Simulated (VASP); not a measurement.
Here is a VASP 6.6.1 calculation.

Contents of INCAR:

```
PREC = Accurate ; ENCUT = 600
EDIFF = 1E-6 ; ISMEAR = 0
SIGMA = 0.1 ; LREAL = False
LASPH = True ; NELM = 120
ALGO = Normal ; ISIF = 2
LWAVE = False ; LCHARG = False
GGA = PE ; NBANDS = 15
GGA_COMPAT = False
```

File KPOINTS:

```
regular mesh
0
Gamma
  4 4 4
```

File POSCAR:

```
Al3N
1.0
    4.0388477949      0.0000000000      0.0000000000
    0.0000000000      4.0388477949      0.0000000000
    0.0000000000      0.0000000000      4.0388477949
Al N
3 1
Direct
    0.5000000000      0.0000000000      0.0000000000
    0.0000000000      0.5000000000      0.0000000000
    0.0000000000      0.0000000000      0.5000000000
    0.0000000000      0.0000000000      0.0000000000
```

Potentials or basis: VASP PAW PBE potentials, release 64 (Al, N).

The run is started by

```bash
$ cat potpaw_PBE.64/Al/POTCAR potpaw_PBE.64/N/POTCAR > POTCAR
$ mpirun -np 1 vasp_std > vasp.out
```

Problem. What does it give for the band gap on the k mesh?

Solution. Zero (bands 7 and 8 overlap by 1.18 eV).

Problem. What does it give for the pressure?

Solution. -2.3 GPa.

Caveat: the k points lie up to 0.39 Å⁻¹ apart, too coarse for converged energies and pressures of a metal.

Cost: the PBE single point behind this (4 atoms in its input) took 22 s of wall time on one MPI rank of Intel Xeon 8481C. The host was shared with other jobs.
